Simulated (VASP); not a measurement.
# ScSnSe3 (Pm-3m) in VASP: relaxation of cell and atoms with PBE

Aim: the relaxation of cell and atoms of ScSnSe3 with PBE.

Program: VASP 6.6.1. These are calculated values, not measurements. Logs are shortened: lines on timing, memory, paths and dates and some standing lists are left out, and cuts for length are marked.

## 1. The cell of the first run

It takes space group Pm-3m (No. 221, cubic). The conventional cell has a = 5.161 Å, b = 5.161 Å, c = 5.161 Å, α = 90.00°, β = 90.00°, γ = 90.00°. Within 3.4 Å of Sc (site symmetry m-3m) lie 6 Se at 2.58 Å. Within 4.8 Å of Sn (site symmetry m-3m) lie 12 Se at 3.65 Å and 8 Sc at 4.47 Å. Se (site symmetry 4/mmm) has 2 Sc at 2.58 Å within 3.4 Å.

## 2. Relaxation of cell and atoms, PBE

Input file INCAR:

```
SYSTEM = ScSnSe3
PREC = Accurate
ENCUT = 600
EDIFF = 1E-6
ISMEAR = 0
SIGMA = 0.1
LREAL = .False.
LASPH = .True.
NELM = 100
ALGO = Normal
ISIF = 3
LWAVE = .False.
LCHARG = .False.
GGA = PE
IBRION = 2
NSW = 100
EDIFFG = -0.01
```

Input file KPOINTS:

```
regular mesh
0
Gamma
  8 8 8
  0 0 0
```

Input file POSCAR:

```
ScSnSe3
1.0
    5.1605242826      0.0000000000      0.0000000000
    0.0000000000      5.1605242826      0.0000000000
    0.0000000000      0.0000000000      5.1605242826
Sc Sn Se
1 1 3
Direct
    0.5000000000      0.5000000000      0.5000000000
    0.0000000000      0.0000000000      0.0000000000
    0.0000000000      0.5000000000      0.5000000000
    0.5000000000      0.0000000000      0.5000000000
    0.5000000000      0.5000000000      0.0000000000
```

Potentials or basis: VASP PAW PBE potentials, release 64 (Sc_sv, Sn_d, Se).

Command:

```sh
$ cat potpaw_PBE.64/Sc_sv/POTCAR potpaw_PBE.64/Sn_d/POTCAR potpaw_PBE.64/Se/POTCAR > POTCAR
$ mpirun -np 1 vasp_std > vasp.out
```

OUTCAR:

```text
SYSTEM = ScSnSe3
   PREC = Accurate
   ENCUT = 600
   EDIFF = 1E-6
   ISMEAR = 0
   LREAL = .False.
   LASPH = .True.
   NELM = 100
   ISIF = 3
   GGA = PE
   IBRION = 2
   NSW = 100
   EDIFFG = -0.01

 ion  position               nearest neighbor table
   1  0.500  0.500  0.500-   3 2.58   4 2.58   5 2.58   5 2.58   4 2.58   3 2.58
   2  0.000  0.000  0.000-
   3  0.000  0.500  0.500-   1 2.58   1 2.58
   4  0.500  0.000  0.500-   1 2.58   1 2.58
   5  0.500  0.500  0.000-   1 2.58   1 2.58

  LATTYP: Found a simple cubic cell.
 ALAT       =     5.1605242826

  Lattice vectors:

 A1 = (   5.1605242826,   0.0000000000,   0.0000000000)
 A2 = (   0.0000000000,   5.1605242826,   0.0000000000)
 A3 = (   0.0000000000,   0.0000000000,   5.1605242826)

Analysis of symmetry for initial positions (statically):
=====================================================================
 Subroutine PRICEL returns:
 Original cell was already a primitive cell.

 Routine SETGRP: Setting up the symmetry group for a
 simple cubic supercell.

 Subroutine GETGRP returns: Found 48 space group operations
 (whereof 48 operations were pure point group operations)
 out of a pool of 48 trial point group operations.

The static configuration has the point symmetry O_h .

Analysis of symmetry for dynamics (positions and initial velocities):
=====================================================================
 Subroutine PRICEL returns:
 Original cell was already a primitive cell.

 Routine SETGRP: Setting up the symmetry group for a
 simple cubic supercell.

 Subroutine GETGRP returns: Found 48 space group operations
 (whereof 48 operations were pure point group operations)
 out of a pool of 48 trial point group operations.

The dynamic configuration has the point symmetry O_h .

 Subroutine INISYM returns: Found 48 space group operations
 (whereof 48 operations are pure point group operations),
 and found     1 'primitive' translations

----------------------------------------------------------------------------------------

                                     Primitive cell

  volume of cell :     137.4300

  direct lattice vectors                    reciprocal lattice vectors
     5.160524283  0.000000000  0.000000000     0.193778761  0.000000000  0.000000000
     0.000000000  5.160524283  0.000000000     0.000000000  0.193778761  0.000000000
     0.000000000  0.000000000  5.160524283     0.000000000  0.000000000  0.193778761

  length of vectors
     5.160524283  5.160524283  5.160524283     0.193778761  0.193778761  0.193778761

  position of ions in fractional coordinates (direct lattice)
     0.500000000  0.500000000  0.500000000
     0.000000000  0.000000000  0.000000000
     0.000000000  0.500000000  0.500000000
     0.500000000  0.000000000  0.500000000
     0.500000000  0.500000000  0.000000000

  ion indices of the primitive-cell ions
   primitive index   ion index
                 1           1
                 2           2
                 3           3
                 4           4
                 5           5

----------------------------------------------------------------------------------------

 KPOINTS: regular mesh

Automatic generation of k-mesh.
 Grid dimensions read from file:
 generate k-points for:    8    8    8

 Generating k-lattice:
[... 59 lines left out ...]
   LASPH  =      T    aspherical Exc in radial PAW
   ENCUT  =  600.0 eV  44.10 Ry    6.64 a.u.  10.31 10.31 10.31*2*pi/ulx,y,z
   NELM   =    100;   NELMIN=  2; NELMDL= -5     # of ELM steps
   EDIFF  = 0.1E-05   stopping-criterion for ELM
   LREAL  =      F    real-space projection
   EDIFFG = -.1E-01   stopping-criterion for IOM
   NSW    =    100    number of steps for IOM
   IBRION =      2    ionic relax: 0-MD 1-quasi-New 2-CG
   NFREE  =      1    steps in history (QN), initial steepest desc. (CG)
   ISIF   =      3    stress and relaxation
   ISYM   =      2    0-nonsym 1-usesym 2-fastsym
   POTIM  = 0.5000    time-step for ionic-motion
   TEBEG  =    0.0;   TEEND  =   0.0 temperature during run
   PSTRESS=    0.0 pullay stress
   NELECT =      43.0000    total number of electrons
   NUPDOWN=      -1.0000    fix difference up-down
   EMIN   =  10.00;   EMAX   =-10.00  energy-range for DOS
   EFERMI =   0.00;   METHOD = LEGACY
   ISMEAR =     0;   SIGMA  =   0.10  broadening in eV -4-tet -1-fermi 0-gaus
   EFERMI_NEDOS =   21; number of points for ismear=-14 and -15
   IALGO  =     38    algorithm
   IMIX   =      4    mixing-type and parameters
     AMIX     =   0.40;   BMIX     =  1.00
     AMIX_MAG =   1.60;   BMIX_MAG =  1.00
  volume/ion in A,a.u.               =      27.49       185.48
  Fermi-wavevector in a.u.,A,eV,Ry     =   1.111400  2.100242 16.806059  1.235211
  Thomas-Fermi vector in A             =   2.247963
   LORBIT       =      0    0 simple, 1 ext, 2 COOP (PROOUT), +10 PAW based schemes
   GGA     = PE    functional components
   LHFCALC =     F    Hartree Fock is set to
   AEXX    =    0.0000 exact exchange contribution
   IVDW    =     0    specifies the selected vdW correction
   LEPSILON=     F    determine dielectric tensor
   LRPA    =     F    only Hartree local field effects (RPA)
 conjugate gradient relaxation of ions
 non-spin polarized calculation
 Gauss-broadening in eV      SIGMA  =   0.10
  energy-cutoff  :      600.00
  volume of cell :      137.43
 maximum number of plane-waves:      4632
 NGX is ok and might be reduce to    42

--------------------------------------- Ionic step        1  -------------------------------------------

 number of electron      42.9999990 magnetization

 Free energy of the ion-electron system (eV)
  ---------------------------------------------------
  ext. energy  EPLUGINS =         0.00000000
  ---------------------------------------------------
  free energy    TOTEN  =       -23.65552138 eV

  energy without entropy =      -23.64701103  energy(sigma->0) =      -23.65126621

------------------------ aborting loop because EDIFF is reached ----------------------------------------

  FORCE on cell =-STRESS in cart. coord.  units (eV):
  Direction    XX          YY          ZZ          XY          YZ          ZX
  --------------------------------------------------------------------------------------
  -------------------------------------------------------------------------------------
  Total        0.1250531      0.1250531      0.1250531     -0.0000000      0.0000000     -0.0000000
  in kB        1.4578862      1.4578862      1.4578862     -0.0000000      0.0000000     -0.0000000
  external PRESSURE =       1.4578862 kB  Pullay stress =       0.0000000 kB

 VOLUME and BASIS-vectors are now :
 -----------------------------------------------------------------------------
  energy-cutoff  :      600.00
  volume of cell :      137.43
      direct lattice vectors                 reciprocal lattice vectors
     5.160524283  0.000000000  0.000000000     0.193778761  0.000000000  0.000000000
     0.000000000  5.160524283  0.000000000     0.000000000  0.193778761  0.000000000
     0.000000000  0.000000000  5.160524283     0.000000000  0.000000000  0.193778761

 POSITION                                       TOTAL-FORCE (eV/Angst)
 -----------------------------------------------------------------------------------
      2.58026      2.58026      2.58026         0.000000      0.000000      0.000000
      0.00000      0.00000      0.00000         0.000000      0.000000      0.000000
      0.00000      2.58026      2.58026         0.000000      0.000000      0.000000
      2.58026      0.00000      2.58026         0.000000      0.000000      0.000000
      2.58026      2.58026      0.00000         0.000000      0.000000      0.000000
 -----------------------------------------------------------------------------------
    total drift:                                0.000000     -0.000000     -0.000000

  FREE ENERGIE OF THE ION-ELECTRON SYSTEM (eV)
  ---------------------------------------------------
  free  energy   TOTEN  =       -23.6555213827 eV

  energy  without entropy=      -23.6470110283  energy(sigma->0) =      -23.65126621

--------------------------------------- Ionic step        2  -------------------------------------------

 number of electron      42.9999990 magnetization

 Free energy of the ion-electron system (eV)
  ---------------------------------------------------
  ext. energy  EPLUGINS =         0.00000000
  ---------------------------------------------------
  free energy    TOTEN  =       -23.65567675 eV

  energy without entropy =      -23.64713414  energy(sigma->0) =      -23.65140544

 E-fermi :   3.1260     XC(G=0):  -9.2282

 val. band max:        3.0541912521   @ k =   0.2500   0.2500   0.2500
 cond. band min:       3.1767852953   @ k =   0.3750   0.2500   0.2500
 fundamental gap:      0.1225940432
 Fermi energy:         3.1259943621

 k-point     1 :       0.0000    0.0000    0.0000
  band No.  band energies     occupation
      1     -45.6819      2.00000
      2     -24.3590      2.00000
      3     -24.3590      2.00000
      4     -24.3590      2.00000
      5     -19.0080      2.00000
      6     -19.0080      2.00000
[... 661 lines left out ...]
     24       5.3126      0.00000
     25       5.5300      0.00000

 [... further k-points ...]
[... 5 lines left out ...]
  --------------------------------------------------------------------------------------
  -------------------------------------------------------------------------------------
  Total       -0.0327962     -0.0327962     -0.0327962     -0.0000000     -0.0000000     -0.0000000
  in kB       -0.3809618     -0.3809618     -0.3809618     -0.0000000     -0.0000000     -0.0000000
  external PRESSURE =      -0.3809618 kB  Pullay stress =       0.0000000 kB

 VOLUME and BASIS-vectors are now :
 -----------------------------------------------------------------------------
  energy-cutoff  :      600.00
  volume of cell :      137.93
      direct lattice vectors                 reciprocal lattice vectors
     5.166750862  0.000000000 -0.000000000     0.193545233  0.000000000 -0.000000000
    -0.000000000  5.166750862  0.000000000    -0.000000000  0.193545233 -0.000000000
     0.000000000  0.000000000  5.166750862     0.000000000 -0.000000000  0.193545233

 POSITION                                       TOTAL-FORCE (eV/Angst)
 -----------------------------------------------------------------------------------
      2.58338      2.58338      2.58338         0.000000      0.000000      0.000000
      0.00000      0.00000      0.00000        -0.000000     -0.000000      0.000000
      0.00000      2.58338      2.58338         0.000000     -0.000000      0.000000
      2.58338      0.00000      2.58338        -0.000000     -0.000000      0.000000
      2.58338      2.58338     -0.00000        -0.000000     -0.000000      0.000000
 -----------------------------------------------------------------------------------
    total drift:                                0.000000     -0.000000     -0.000000

  FREE ENERGIE OF THE ION-ELECTRON SYSTEM (eV)
  ---------------------------------------------------
  free  energy   TOTEN  =       -23.6556767500 eV

  energy  without entropy=      -23.6471341368  energy(sigma->0) =      -23.65140544

 reached required accuracy - stopping structural energy minimisation
```

Run time: 3.7 min. Hardware: 1 thread of Intel Xeon Platinum 8259CL at 2.50GHz (Skylake/Cascade Lake), shared host; peak memory 0.37 GiB.

What came out:

```yaml
Free_energy: -23.6557 eV
Relaxed_volume: 27.59 Å³/atom
Relaxed_cell: a = 5.167 Å, b = 5.167 Å, c = 5.167 Å, α = 90.00°, β = 90.00°, γ = 90.00°
Space_group_after_relaxing_to_0.1_Å: Pm-3m (No. 221)
Energy_gained_by_relaxing: 0.0 meV/atom
Ionic_steps: 2
Pressure_after_relaxing: 0.0 GPa
Band_gap_on_the_k_mesh: zero (an odd number of electrons rules out a gap without spin polarisation)
```

Step by step:
```csv
step,energy change (eV),largest force (eV/Å),pressure (GPa),volume (Å³)
1,0.0000,0.0000,0.15,137.43
2,-0.0002,0.0000,-0.04,137.93
```

Final structure:
```
Sc Sn Se
1.0
     5.16675    0.00000    0.00000
     0.00000    5.16675    0.00000
     0.00000    0.00000    5.16675
Sc Sn Se
1 1 3
Direct
  0.50000 0.50000 0.50000
  0.00000 0.00000 0.00000
  0.00000 0.50000 0.50000
  0.50000 0.00000 0.50000
  0.50000 0.50000 0.00000
```

Levels at points of the mesh, in eV from the Fermi level:
| k point | band 20 | band 21 | band 22 | band 23 | band 24 | band 25 |
| --- | --- | --- | --- | --- | --- | --- |
| (0.00, 0.00, 0.00) | -0.19 | -0.19 | -0.19 | 1.83 | 1.83 | 1.83 |
| (0.50, 0.00, 0.00) | -0.78 | -0.08 | -0.08 | 0.67 | 1.90 | 2.01 |
| (0.50, 0.50, 0.00) | -1.73 | -1.72 | 0.61 | 0.84 | 2.56 | 2.56 |
| (0.50, 0.50, 0.50) | 0.64 | 0.64 | 0.64 | 2.41 | 2.41 | 2.41 |

Caveat: spin-orbit coupling is left out, which moves the levels of the heavy elements; an odd number of electrons without spin polarisation forces a metal; a magnetic or distorted state may lie lower.

The gap in the log of VASP goes by the Fermi energy; the results here count the filled bands.